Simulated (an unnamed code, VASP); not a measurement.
## One calculation of As, two programs

The input INCAR:

```
ALGO = Normal ; EDIFF = 1E-6
EDIFFG = -0.01 ; ENCUT = 600
GGA = PE ; IBRION = 2
ISIF = 3 ; ISMEAR = -1
LASPH = T ; LCHARG = F
LREAL = F ; LWAVE = F
NELM = 100 ; NSW = 80
PREC = Accurate ; SIGMA = 0.1
```

File KPOINTS:

```
k-points
0
Gamma
  9 9 9
```

File POSCAR:

```
As
1.0
    0.0000000000      2.9125201240      2.9125201240
    2.9125201240      0.0000000000      2.9125201240
    2.9125201240      2.9125201240      0.0000000000
As
2
Direct
    0.1250000000      0.1250000000      0.1250000000
    0.8750000000      0.8750000000      0.8750000000
```

Input for the unnamed code:

```yaml
crystal:
  lattice:
    - [0.0, 2.912520124, 2.912520124]
    - [2.912520124, 0.0, 2.912520124]
    - [2.912520124, 2.912520124, 0.0]
  atoms:
    - { symbol: As, position: [0.125, 0.125, 0.125] }
    - { symbol: As, position: [0.875, 0.875, 0.875] }
hamiltonian:
  xc: pbe
  pseudopotentials:
    kind: paw
    paw:
      As: "pseudopotentials/As.paw"
basis:
  ecutwfc: 420
  fft_grid_basis: typed
kpoints:
  mp_grid: { grid: [9, 9, 9], shift: [0, 0, 0] }
magnetization:
  spin_polarized: false
scf:
  occupations: { method: fermi_dirac, width: 0.1 }
relax:
  max_steps: 60
  f_tol: 0.01
  cell: {}
```

Alike in both runs: task relaxation of cell and atoms; functional PBE; k mesh 9 × 9 × 9; occupations fermi-dirac, width 0.1 eV; no spin polarisation.

```csv
,VASP,unnamed code
version,VASP 6.6.1,unnamed code
potentials or method,"VASP PAW PBE potentials, release 64 (As), cutoff 600 eV","plane waves (420 eV) with PAW, scalar-relativistic"
valence electrons in the cell,10,30
```

|  | VASP | unnamed code | unnamed code less VASP |
| --- | --- | --- | --- |
| relaxed volume (Å³/atom) | 28.66 | 28.60 | -0.060 |
| relaxed cell length with the largest relative difference (Å) | 4.328 | 4.325 | -0.0030 |

VASP's potentials hold 10 valence electrons a cell and the unnamed code's 30, so a difference there can come from the potentials and not from the codes.

Noted on VASP's run: the volume moved by over 15 %.

How long it took:

|  | unnamed code | VASP |
| --- | --- | --- |
| wall time | 13 s | not given |
| run on | 1 thread | 1 core |
| processor | Intel Xeon Platinum 8259CL (Skylake/Cascade Lake) | AMD EPYC 7R13 |
| launch command | `dft run input.yaml --threads 1 --pin off --max-ram 3584MiB --backend cpu --events-out ev --progress --plain --runs-dir out` | `mpirun -np 1 vasp_std > vasp.out` |

Each time is that of a single run on a host shared with other jobs, which can slow it. The unnamed code's time covers its whole relaxation, of 5 steps. The unnamed code was a development build. These times show the scale of the cost.
